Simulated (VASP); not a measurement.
# AgCl in VASP: further runs

Runs on AgCl. Level: r2SCAN. Tasks: single point.

Everything below comes from runs of VASP 6.6.1. Logs are shortened: lines on timing, memory, paths and dates and some standing lists are left out, and cuts for length are marked.

### Step 1. The cell of the first run

Symmetry: Fm-3m, No. 225, cubic system. Conventional cell: a = 5.103 Å, b = 5.103 Å, c = 5.103 Å, α = 90.00°, β = 90.00°, γ = 90.00°. Within 3.4 Å of Ag (site symmetry m-3m) lie 6 Cl at 2.55 Å. Within 3.4 Å of Cl (site symmetry m-3m) lie 6 Ag at 2.55 Å.

### Step 2. Single point, r2SCAN (strain -0.080 along x and y, -0.080 along z)

POSCAR reads:

```
AgCl
1.0
    0.0000000000      2.5512980000      2.5512980000
    2.5512980000      0.0000000000      2.5512980000
    2.5512980000      2.5512980000      0.0000000000
Ag Cl
1 1
Direct
    0.5000000000      0.5000000000      0.5000000000
    0.0000000000      0.0000000000      0.0000000000
```

INCAR.step1 reads:

```
ALGO = Normal ; EDIFF = 1E-5
ENCUT = 550 ; GGA = PE
GGA_COMPAT = False ; ISMEAR = 0
LASPH = True ; LCHARG = False
LREAL = False ; LWAVE = True
NBANDS = 16 ; NELM = 120
PREC = Accurate ; SIGMA = 0.05
```

INCAR.step2 reads:

```
ALGO = Normal ; EDIFF = 1E-6
ENCUT = 550 ; GGA_COMPAT = False
ISIF = 2 ; ISMEAR = 0
ISTART = 1 ; LASPH = True
LCHARG = False ; LMIXTAU = True
LREAL = False ; LWAVE = False
METAGGA = R2SCAN ; NBANDS = 16
NELM = 120 ; PREC = Accurate
SIGMA = 0.05
```

KPOINTS reads:

```
k-points
0
Gamma
  8 8 8
```

Potentials or basis: VASP PAW PBE potentials, release 64 (Ag, Cl).

Command:

```console
cat potpaw_PBE.64/Ag/POTCAR potpaw_PBE.64/Cl/POTCAR > POTCAR
cp INCAR.step1 INCAR
mpirun -np 1 vasp_std > vasp.out
cp INCAR.step2 INCAR
mpirun -np 1 vasp_std > vasp.out
```

OUTCAR:

```text
EDIFF = 1E-6
   ENCUT = 550
   ISIF = 2
   ISMEAR = 0
   ISTART = 1
   LASPH = True
   LREAL = False
   METAGGA = R2SCAN
   NELM = 120
   PREC = Accurate

 ion  position               nearest neighbor table
   1  0.500  0.500  0.500-   2 2.55   2 2.55   2 2.55   2 2.55   2 2.55   2 2.55
   2  0.000  0.000  0.000-   1 2.55   1 2.55   1 2.55   1 2.55   1 2.55   1 2.55

  LATTYP: Found a face centered cubic cell.
 ALAT       =     5.1025960000

  Lattice vectors:

 A1 = (   0.0000000000,   2.5512980000,   2.5512980000)
 A2 = (   2.5512980000,   0.0000000000,   2.5512980000)
 A3 = (   2.5512980000,   2.5512980000,   0.0000000000)

Analysis of symmetry for initial positions (statically):
=====================================================================
 Subroutine PRICEL returns:
 Original cell was already a primitive cell.

 Routine SETGRP: Setting up the symmetry group for a
 face centered cubic supercell.

 Subroutine GETGRP returns: Found 48 space group operations
 (whereof 48 operations were pure point group operations)
 out of a pool of 48 trial point group operations.

The static configuration has the point symmetry O_h .

Analysis of symmetry for dynamics (positions and initial velocities):
=====================================================================
 Subroutine PRICEL returns:
 Original cell was already a primitive cell.

 Routine SETGRP: Setting up the symmetry group for a
 face centered cubic supercell.

 Subroutine GETGRP returns: Found 48 space group operations
 (whereof 48 operations were pure point group operations)
 out of a pool of 48 trial point group operations.

The dynamic configuration has the point symmetry O_h .

 Subroutine INISYM returns: Found 48 space group operations
 (whereof 48 operations are pure point group operations),
 and found     1 'primitive' translations

----------------------------------------------------------------------------------------

                                     Primitive cell

  volume of cell :      33.2134

  direct lattice vectors                    reciprocal lattice vectors
     0.000000000  2.551298000  2.551298000    -0.195978674  0.195978674  0.195978674
     2.551298000  0.000000000  2.551298000     0.195978674 -0.195978674  0.195978674
     2.551298000  2.551298000  0.000000000     0.195978674  0.195978674 -0.195978674

  length of vectors
     3.608080233  3.608080233  3.608080233     0.339445021  0.339445021  0.339445021

  position of ions in fractional coordinates (direct lattice)
     0.500000000  0.500000000  0.500000000
     0.000000000  0.000000000  0.000000000

  ion indices of the primitive-cell ions
   primitive index   ion index
                 1           1
                 2           2

----------------------------------------------------------------------------------------

 KPOINTS: k-points

Automatic generation of k-mesh.
 Grid dimensions read from file:
 generate k-points for:    8    8    8

 Generating k-lattice:

  Cartesian coordinates                     Fractional coordinates (reciprocal lattice)
    -0.024497334  0.024497334  0.024497334     0.125000000  0.000000000  0.000000000
     0.024497334 -0.024497334  0.024497334     0.000000000  0.125000000  0.000000000
     0.024497334  0.024497334 -0.024497334     0.000000000  0.000000000  0.125000000

  Length of vectors
     0.042430628  0.042430628  0.042430628

  Shift w.r.t. Gamma in fractional coordinates (k-lattice)
     0.000000000  0.000000000  0.000000000

 Subroutine IBZKPT returns following result:
 ===========================================

 Found     29 irreducible k-points:

 Following reciprocal coordinates:
            Coordinates               Weight
  0.000000  0.000000  0.000000      1.000000
  0.125000  0.000000  0.000000      8.000000
  0.250000  0.000000  0.000000      8.000000
  0.375000  0.000000  0.000000      8.000000
  0.500000  0.000000  0.000000      4.000000
  0.125000  0.125000  0.000000      6.000000
[... 16 lines left out ...]
  0.500000  0.250000  0.125000     48.000000
 -0.375000  0.250000  0.125000     24.000000
 [... further k-points ...]
   k-points           NKPTS =     29   k-points in BZ     NKDIM =     29   number of bands    NBANDS=     16
   number of dos      NEDOS =    301   number of ions     NIONS =      2
   total plane-waves  NPLWV =  21952
   dimension x,y,z NGX =    28 NGY =   28 NGZ =   28
   dimension x,y,z NGXF=    56 NGYF=   56 NGZF=   56
   ions per type =               1   1
   NGX,Y,Z   is equivalent  to a cutoff of  12.90, 12.90, 12.90 a.u.
   NGXF,Y,Z  is equivalent  to a cutoff of  25.80, 25.80, 25.80 a.u.
 SYSTEM =  unknown system
   PREC   = accura    normal or accurate (medium, high low for compatibility)
   ISTART =      1    job   : 0-new  1-cont  2-samecut
   ICHARG =      0    charge: 1-file 2-atom 10-const
   ISPIN  =      1    spin polarized calculation?
   LNONCOLLINEAR =      F non collinear calculations
   LSORBIT =      F    spin-orbit coupling
   LASPH  =      T    aspherical Exc in radial PAW
   ENCUT  =  550.0 eV  40.42 Ry    6.36 a.u.   6.90  6.90  6.90*2*pi/ulx,y,z
   NELM   =    120;   NELMIN=  2; NELMDL=  0     # of ELM steps
   EDIFF  = 0.1E-05   stopping-criterion for ELM
   LREAL  =      F    real-space projection
   EDIFFG = 0.1E-04   stopping-criterion for IOM
   NSW    =      0    number of steps for IOM
   IBRION =     -1    ionic relax: 0-MD 1-quasi-New 2-CG
   NFREE  =      0    steps in history (QN), initial steepest desc. (CG)
   ISIF   =      2    stress and relaxation
   ISYM   =      2    0-nonsym 1-usesym 2-fastsym
   POTIM  = 0.5000    time-step for ionic-motion
   TEBEG  =    0.0;   TEEND  =   0.0 temperature during run
   PSTRESS=    0.0 pullay stress
   NELECT =      18.0000    total number of electrons
   NUPDOWN=      -1.0000    fix difference up-down
   EMIN   =  10.00;   EMAX   =-10.00  energy-range for DOS
   EFERMI =   0.00;   METHOD = LEGACY
   ISMEAR =     0;   SIGMA  =   0.05  broadening in eV -4-tet -1-fermi 0-gaus
   EFERMI_NEDOS =   21; number of points for ismear=-14 and -15
   IALGO  =     38    algorithm
   IMIX   =      4    mixing-type and parameters
     AMIX     =   0.40;   BMIX     =  1.00
     AMIX_MAG =   1.60;   BMIX_MAG =  1.00
  volume/ion in A,a.u.               =      16.61       112.07
  Fermi-wavevector in a.u.,A,eV,Ry     =   1.334733  2.522280 24.238954  1.781513
  Thomas-Fermi vector in A             =   2.463492
   LORBIT       =      0    0 simple, 1 ext, 2 COOP (PROOUT), +10 PAW based schemes
   METAGGA = R2SCAN    functional components
   LHFCALC =     F    Hartree Fock is set to
   AEXX    =    0.0000 exact exchange contribution
   IVDW    =     0    specifies the selected vdW correction
   LEPSILON=     F    determine dielectric tensor
   LRPA    =     F    only Hartree local field effects (RPA)
 non-spin polarized calculation
 Gauss-broadening in eV      SIGMA  =   0.05
  energy-cutoff  :      550.00
  volume of cell :       33.21
 maximum number of plane-waves:       982
   NGX = 13   NGY = 13   NGZ = 13

 number of electron      18.0000002 magnetization

 Free energy of the ion-electron system (eV)
  ---------------------------------------------------
  ext. energy  EPLUGINS =         0.00000000
  ---------------------------------------------------
  free energy    TOTEN  =       -28.09388154 eV

  energy without entropy =      -28.09388154  energy(sigma->0) =      -28.09388154

 E-fermi :   7.5515     XC(G=0): -11.9689

 val. band max:        7.2302607300   @ k =   0.5000   0.0000   0.0000
 cond. band min:       8.8164180559   @ k =   0.0000   0.0000   0.0000
 fundamental gap:      1.5861573259
 Fermi energy:         7.5514703919

 k-point     1 :       0.0000    0.0000    0.0000
  band No.  band energies     occupation
      1     -10.6268      2.00000
      2       3.4419      2.00000
      3       3.4419      2.00000
      4       3.4419      2.00000
      5       3.5023      2.00000
      6       3.5023      2.00000
[... 8 lines left out ...]
     15      22.2672      0.00000
     16      22.2672      0.00000

 k-point     2 :       0.1250    0.0000    0.0000
  band No.  band energies     occupation
      1     -10.5141      2.00000
      2       2.4279      2.00000
      3       2.4711      2.00000
      4       2.4711      2.00000
      5       3.5380      2.00000
      6       3.5380      2.00000
[... 8 lines left out ...]
     15      20.4861      0.00000
     16      20.8479      0.00000

 k-point     3 :       0.2500    0.0000    0.0000
  band No.  band energies     occupation
      1     -10.2229      2.00000
      2       1.0004      2.00000
      3       1.6408      2.00000
      4       1.6408      2.00000
      5       3.7644      2.00000
      6       3.7644      2.00000
[... 8 lines left out ...]
     15      20.2093      0.00000
     16      21.3619      0.00000

 k-point     4 :       0.3750    0.0000    0.0000
  band No.  band energies     occupation
      1      -9.8987      2.00000
      2      -0.1266      2.00000
      3       1.1175      2.00000
      4       1.1175      2.00000
      5       4.0059      2.00000
      6       4.0059      2.00000
[... 8 lines left out ...]
     15      20.9135      0.00000
     16      21.7303      0.00000
[... 324 lines left out ...]
 k-point    22 :       0.3750    0.2500    0.1250
  band No.  band energies     occupation
      1     -10.0514      2.00000
      2       0.4195      2.00000
      3       1.5402      2.00000
      4       1.9841      2.00000
      5       3.5987      2.00000
      6       3.9713      2.00000
[... 8 lines left out ...]
     15      22.3943      0.00000
     16      24.6153      0.00000

 k-point    23 :       0.5000    0.2500    0.1250
  band No.  band energies     occupation
      1      -9.8262      2.00000
      2       0.1040      2.00000
      3       1.1101      2.00000
      4       1.4262      2.00000
      5       3.8256      2.00000
      6       4.1274      2.00000
[... 8 lines left out ...]
     15      22.6584      0.00000
     16      24.5297      0.00000

 k-point    24 :      -0.3750    0.2500    0.1250
  band No.  band energies     occupation
      1      -9.7282      2.00000
      2       0.0004      2.00000
      3       1.0083      2.00000
      4       1.1044      2.00000
      5       4.0036      2.00000
      6       4.1043      2.00000
[... 8 lines left out ...]
     15      22.2673      0.00000
     16      23.9161      0.00000

 [... further k-points ...]

------------------------ aborting loop because EDIFF is reached ----------------------------------------

  FORCE on cell =-STRESS in cart. coord.  units (eV):
  Direction    XX          YY          ZZ          XY          YZ          ZX
  --------------------------------------------------------------------------------------
  -------------------------------------------------------------------------------------
  Total        4.9790732      4.9790732      4.9790732     -0.0000000      0.0000000     -0.0000000
  in kB      240.1848056    240.1848056    240.1848056     -0.0000000      0.0000000     -0.0000000
  external PRESSURE =     240.1848056 kB  Pullay stress =       0.0000000 kB

 VOLUME and BASIS-vectors are now :
 -----------------------------------------------------------------------------
  energy-cutoff  :      550.00
  volume of cell :       33.21
      direct lattice vectors                 reciprocal lattice vectors
     0.000000000  2.551298000  2.551298000    -0.195978674  0.195978674  0.195978674
     2.551298000  0.000000000  2.551298000     0.195978674 -0.195978674  0.195978674
     2.551298000  2.551298000  0.000000000     0.195978674  0.195978674 -0.195978674

 POSITION                                       TOTAL-FORCE (eV/Angst)
 -----------------------------------------------------------------------------------
      2.55130      2.55130      2.55130         0.000000     -0.000000      0.000000
      0.00000      0.00000      0.00000        -0.000000      0.000000     -0.000000
 -----------------------------------------------------------------------------------
    total drift:                                0.000000      0.000000      0.000000

  FREE ENERGIE OF THE ION-ELECTRON SYSTEM (eV)
  ---------------------------------------------------
  free  energy   TOTEN  =       -28.0938815365 eV

  energy  without entropy=      -28.0938815365  energy(sigma->0) =      -28.09388154
```

It took 33 s on 1 thread of Intel Xeon 6975P-C (Granite Rapids), shared host; peak memory 0.17 GiB.

Results:

```
Free energy            : -28.0939 eV
Pressure               : 24.0 GPa
Band gap on the k mesh : 1.59 eV (least direct gap 3.90 eV)
```

Caveat: the cell differs from its parent crystal (strain -0.080 along x and y, -0.080 along z); the cell stands under pressure; the PAW data sets were made with another functional, which shifts forces and pressure a little. A k mesh can miss the band edges.

### Step 3. Single point, r2SCAN (strain -0.040 along x and y, -0.040 along z)

POSCAR reads:

```
AgCl
1.0
    0.0000000000      2.6622240000      2.6622240000
    2.6622240000      0.0000000000      2.6622240000
    2.6622240000      2.6622240000      0.0000000000
Ag Cl
1 1
Direct
    0.5000000000      0.5000000000      0.5000000000
    0.0000000000      0.0000000000      0.0000000000
```

INCAR.step1 reads:

```
SYSTEM = AgCl
ALGO = Normal
EDIFF = 1E-5
ENCUT = 550
GGA = PE
GGA_COMPAT = .False.
ISMEAR = 0
LASPH = .True.
LCHARG = .False.
LREAL = .False.
LWAVE = .True.
NBANDS = 16
NELM = 120
PREC = Accurate
SIGMA = 0.05
```

INCAR.step2 reads:

```
SYSTEM = AgCl
ALGO = Normal
EDIFF = 1E-6
ENCUT = 550
GGA_COMPAT = .False.
ISIF = 2
ISMEAR = 0
ISTART = 1
LASPH = .True.
LCHARG = .False.
LMIXTAU = .True.
LREAL = .False.
LWAVE = .False.
METAGGA = R2SCAN
NBANDS = 16
NELM = 120
PREC = Accurate
SIGMA = 0.05
```

KPOINTS reads:

```
k-points
0
Gamma
  8 8 8
  0 0 0
```

Potentials or basis: VASP PAW PBE potentials, release 64 (Ag, Cl).

Command:

```console
cat potpaw_PBE.64/Ag/POTCAR potpaw_PBE.64/Cl/POTCAR > POTCAR
cp INCAR.step1 INCAR
mpirun -np 1 vasp_std > vasp.out
cp INCAR.step2 INCAR
mpirun -np 1 vasp_std > vasp.out
```

OUTCAR:

```text
SYSTEM = AgCl
   EDIFF = 1E-6
   ENCUT = 550
   ISIF = 2
   ISMEAR = 0
   ISTART = 1
   LASPH = .True.
   LREAL = .False.
   METAGGA = R2SCAN
   NELM = 120
   PREC = Accurate

 ion  position               nearest neighbor table
   1  0.500  0.500  0.500-   2 2.66   2 2.66   2 2.66   2 2.66   2 2.66   2 2.66
   2  0.000  0.000  0.000-   1 2.66   1 2.66   1 2.66   1 2.66   1 2.66   1 2.66

  LATTYP: Found a face centered cubic cell.
 ALAT       =     5.3244480000

  Lattice vectors:

 A1 = (   0.0000000000,   2.6622240000,   2.6622240000)
 A2 = (   2.6622240000,   0.0000000000,   2.6622240000)
 A3 = (   2.6622240000,   2.6622240000,   0.0000000000)

Analysis of symmetry for initial positions (statically):
=====================================================================
 Subroutine PRICEL returns:
 Original cell was already a primitive cell.

 Routine SETGRP: Setting up the symmetry group for a
 face centered cubic supercell.

 Subroutine GETGRP returns: Found 48 space group operations
 (whereof 48 operations were pure point group operations)
 out of a pool of 48 trial point group operations.

The static configuration has the point symmetry O_h .

Analysis of symmetry for dynamics (positions and initial velocities):
[... 161 lines left out ...]

 val. band max:        5.2201330418   @ k =   0.5000   0.0000   0.0000
 cond. band min:       6.6763673765   @ k =   0.0000   0.0000   0.0000
 fundamental gap:      1.4562343346
 Fermi energy:         5.4553754572

 k-point     1 :       0.0000    0.0000    0.0000
  band No.  band energies     occupation
      1     -11.5107      2.00000
      2       2.2109      2.00000
      3       2.2109      2.00000
      4       2.2109      2.00000
      5       2.2186      2.00000
      6       2.2186      2.00000
[... 433 lines left out ...]
      3       0.1069      2.00000
      4       0.1769      2.00000
      5       2.6195      2.00000
      6       2.7011      2.00000
[... 8 lines left out ...]
     15      19.8100      0.00000
     16      21.3404      0.00000

 [... further k-points ...]

------------------------ aborting loop because EDIFF is reached ----------------------------------------

  FORCE on cell =-STRESS in cart. coord.  units (eV):
  Direction    XX          YY          ZZ          XY          YZ          ZX
  --------------------------------------------------------------------------------------
  -------------------------------------------------------------------------------------
  Total        1.9757227      1.9757227      1.9757227      0.0000000      0.0000000      0.0000000
  in kB       83.8827779     83.8827779     83.8827779      0.0000000      0.0000000      0.0000000
  external PRESSURE =      83.8827779 kB  Pullay stress =       0.0000000 kB

 VOLUME and BASIS-vectors are now :
 -----------------------------------------------------------------------------
  energy-cutoff  :      550.00
  volume of cell :       37.74
      direct lattice vectors                 reciprocal lattice vectors
     0.000000000  2.662224000  2.662224000    -0.187812896  0.187812896  0.187812896
     2.662224000  0.000000000  2.662224000     0.187812896 -0.187812896  0.187812896
     2.662224000  2.662224000  0.000000000     0.187812896  0.187812896 -0.187812896

 POSITION                                       TOTAL-FORCE (eV/Angst)
 -----------------------------------------------------------------------------------
      2.66222      2.66222      2.66222         0.000000      0.000000     -0.000000
      0.00000      0.00000      0.00000        -0.000000     -0.000000      0.000000
 -----------------------------------------------------------------------------------
    total drift:                                0.000000      0.000000      0.000000

  FREE ENERGIE OF THE ION-ELECTRON SYSTEM (eV)
  ---------------------------------------------------
  free  energy   TOTEN  =       -28.5290227717 eV

  energy  without entropy=      -28.5290227717  energy(sigma->0) =      -28.52902277
```

OSZICAR.step1:

```text
N       E                     dE             d eps       ncg     rms          rms(c)
DAV:   1     0.100089513701E+03    0.10009E+03   -0.91018E+03   928   0.108E+03
DAV:   2    -0.215250989892E+01   -0.10224E+03   -0.94075E+02  1160   0.232E+02
DAV:   3    -0.538913349357E+01   -0.32366E+01   -0.32288E+01  1200   0.420E+01
DAV:   4    -0.540419993509E+01   -0.15066E-01   -0.15066E-01  1128   0.332E+00
DAV:   5    -0.540435277599E+01   -0.15284E-03   -0.15284E-03  1176   0.331E-01    0.871E+00
DAV:   6    -0.523897152858E+01    0.16538E+00   -0.23295E-01  1168   0.657E+00    0.556E+00
DAV:   7    -0.523438726051E+01    0.45843E-02   -0.99337E-02  1088   0.210E+00    0.225E+00
DAV:   8    -0.523344848953E+01    0.93877E-03   -0.38885E-03  1056   0.668E-01    0.331E-01
DAV:   9    -0.523346983608E+01   -0.21347E-04   -0.65736E-04  1120   0.258E-01    0.314E-02
DAV:  10    -0.523350750981E+01   -0.37674E-04   -0.35282E-05  1160   0.591E-02    0.162E-02
DAV:  11    -0.523351367527E+01   -0.61655E-05   -0.70492E-06   864   0.211E-02
   1 F= -.52335137E+01 E0= -.52335137E+01  d E =-.601705E-18
```

It took 47 s on 1 thread of Intel Xeon 6975P-C (Granite Rapids), shared host; peak memory 0.17 GiB.

Results:

```yaml
Free_energy: -28.5290 eV
Pressure: 8.4 GPa
Band_gap_on_the_k_mesh: 1.46 eV (least direct gap 4.20 eV)
```

Caveat: the cell differs from its parent crystal (strain -0.040 along x and y, -0.040 along z); the cell stands under pressure; the PAW data sets were made with another functional, which shifts forces and pressure a little.

(Part 1 of 3 ends here.)
